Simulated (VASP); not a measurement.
Input of a VASP 6.6.1 run:

Contents of INCAR:

```
SYSTEM = HgTe
ALGO = Normal
EDIFF = 1E-6
ENCUT = 520
GGA = PE
ISIF = 2
ISMEAR = 0
LASPH = .True.
LCHARG = .False.
LREAL = .False.
LWAVE = .False.
NBANDS = 36
NELM = 60
PREC = Accurate
SIGMA = 0.02
```

The input KPOINTS:

```
k-points
0
Gamma
  1 1 1
  0 0 0
```

POSCAR

```
HgTe
1.0
    7.7852465950      0.0000000000      0.0000000000
   -3.8926232975      6.7422213260      0.0000000000
    0.0000000000      0.0000000000      8.1325471076
Hg Te
3 3
Direct
    0.1665472753      0.1665472753      0.0000000000
    0.0000000000      0.8334527247      0.6666666667
    0.8334527247      0.0000000000      0.3333333333
    0.6609463500      0.6609463500      0.5000000000
    0.0000000000      0.3390536500      0.1666666667
    0.3390536500      0.0000000000      0.8333333333
```

Potentials or basis: VASP PAW PBE potentials, release 64 (Hg, Te).

The run is started by

```bash
$ cat potpaw_PBE.64/Hg/POTCAR potpaw_PBE.64/Te/POTCAR > POTCAR
$ mpirun -np 1 vasp_gam > vasp.out
```

(1) Predict the largest force.

(2) Predict the band gap on the k mesh.

(3) What does it give for the pressure?

## Answers

(1) 0.063 eV/Å.

(2) 2.51 eV.

(3) 0.1 GPa.

Caveat: the k points lie up to 0.93 Å⁻¹ apart; spin-orbit coupling is left out, which moves the levels of the heavy elements.

Time and hardware: the PBE single point behind this (6 atoms in its input) took 35 s of wall time on one MPI rank of Intel Xeon Platinum 8488C (Sapphire Rapids). The host was shared with other jobs.
